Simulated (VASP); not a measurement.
Wanted: the native input for a VASP 6.6.1 run.

| Quantity | Value |
| --- | --- |
| Task | relaxation of volume and atoms at fixed shape |
| Functional | LDA |
| Potentials or basis | VASP PAW LDA potentials, release 64 (Mo_sv) |
| Cutoff | 500 eV |
| k mesh | 11 × 11 × 11 |
| Occupations | methfessel-paxton, width 0.1 eV |
| Spin | no spin polarisation |
| Dipole correction | no |
| Further INCAR settings | ALGO = Normal; EDIFF = 1e-07; IBRION = 2; EDIFFG = -0.02; NSW = 80; ISIF = 8 |

The structure of Mo lies in POSCAR:

```
Mo
1.0
   -1.5734150000      1.5734150000      1.5734150000
    1.5734150000     -1.5734150000      1.5734150000
    1.5734150000      1.5734150000     -1.5734150000
Mo
1
Direct
    0.0000000000      0.0000000000      0.0000000000
```

One way to write it, as run:

INCAR

```
SYSTEM = Mo
PREC = Accurate ; ENCUT = 500
EDIFF = 1E-7 ; ISMEAR = 1
SIGMA = 0.1 ; LREAL = .False.
LASPH = .True. ; NELM = 120
ALGO = Normal ; ISIF = 8
LWAVE = .False. ; LCHARG = .False.
IBRION = 2 ; NSW = 80
EDIFFG = -0.02 ; GGA_COMPAT = .False.
NELMIN = 4
```

KPOINTS

```
Automatic mesh
0
Gamma
  11 11 11
  0 0 0
```

Potentials or basis: VASP PAW LDA potentials, release 64 (Mo_sv).

Run with:

```sh
$ cat potpaw_LDA.64/Mo_sv/POTCAR > POTCAR
$ mpirun -np 1 vasp_std > vasp.out
```

Results of the run:

```yaml
Relaxed_volume: 15.10 Å³/atom
Relaxed_cell: a = 2.697 Å, b = 2.697 Å, c = 2.697 Å, α = 109.47°, β = 109.47°, γ = 109.47°
Space_group_after_relaxing_to_0.1_Å: Im-3m (No. 229)
Energy_gained_by_relaxing: 12.6 meV/atom
Ionic_steps: 4
Pressure_after_relaxing: 0.0 GPa
Band_gap_on_the_k_mesh: zero (bands 7 and 8 overlap by 5.11 eV)
```

Run time: 28 s on 1 thread of Intel Xeon 8481C, with other jobs on the host, peak memory 0.13 GiB.
